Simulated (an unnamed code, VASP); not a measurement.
**One calculation of Sr, two programs**

```
CELL_PARAMETERS angstrom
-2.42500 2.42500 2.42500
2.42500 -2.42500 2.42500
2.42500 2.42500 -2.42500
ATOMIC_POSITIONS crystal
Sr 0.00000 0.00000 0.00000
```

Alike in both runs: task single point; functional LDA; k mesh 12 × 12 × 12; occupations fermi-dirac, width 0.05 eV; no spin polarisation.

|  | VASP | unnamed code |
| --- | --- | --- |
| version | VASP 6.6.1 | unnamed code |
| potentials or method | VASP PAW LDA potentials, release 64 (Sr_sv), cutoff 520 eV | all-electron LAPW, scalar-relativistic |

|  | VASP | unnamed code | unnamed code less VASP |
| --- | --- | --- | --- |
| pressure (GPa) | -1.8 | -1.8 | +0.01 |

LDA's correlation is that of Perdew and Zunger in VASP and of Perdew and Wang (1992) in the unnamed code. The unnamed code ran all-electron here, and VASP with PAW potentials.

How long it took:

- unnamed code: 3.5 s of wall time on 1 thread of an Arm Neoverse V2, started by `dft run input.yaml --threads 1 --pin off --max-ram 2048MiB --backend cpu --events-out ev --progress --plain --runs-dir out`.

Each run was timed once on a host shared with other jobs, which can slow it. A time includes anything else that the run computed. The unnamed code was a development build. These times show the scale of the cost.
